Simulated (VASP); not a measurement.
Here is a VASP 6.6.1 calculation.

Contents of INCAR:

```
SYSTEM = Zr3GeO
PREC = Accurate
ENCUT = 600
EDIFF = 1E-6
ISMEAR = -1
SIGMA = 0.0353
LREAL = .False.
LASPH = .True.
NELM = 120
ALGO = Normal
ISIF = 2
LWAVE = .False.
LCHARG = .False.
GGA = PE
NBANDS = 36
GGA_COMPAT = .False.
```

KPOINTS

```
regular mesh
0
Gamma
  8 8 8
  0 0 0
```

File POSCAR:

```
Zr3GeO
1.0
    4.3351100000      0.0000000000      0.0000000000
    0.0000000000      4.3351100000      0.0000000000
    0.0000000000      0.0000000000      4.3351100000
Ge Zr O
1 3 1
Direct
    0.5000000000      0.5000000000      0.5000000000
    0.5000000000      0.0000000000      0.0000000000
    0.0000000000      0.5000000000      0.0000000000
    0.0000000000      0.0000000000      0.5000000000
    0.0000000000      0.0000000000      0.0000000000
```

Potentials or basis: VASP PAW PBE potentials, release 64 (Ge_d, Zr_sv, O).

Run with:

```sh
$ cat potpaw_PBE.64/Ge_d/POTCAR potpaw_PBE.64/Zr_sv/POTCAR potpaw_PBE.64/O/POTCAR > POTCAR
$ mpirun -np 1 vasp_std > vasp.out
```

(1) Estimate the band gap on the k mesh.

(2) What does it give for the pressure?

Answers

(1) zero (bands 28 and 29 overlap by 1.06 eV).

(2) 9.4 GPa.

Caveat: the cell stands under pressure.

Timing: the PBE single point behind this (5 atoms in its input) needed 2 min of wall time on one MPI rank of Intel Xeon 8481C. The host was shared, so the time is rough.
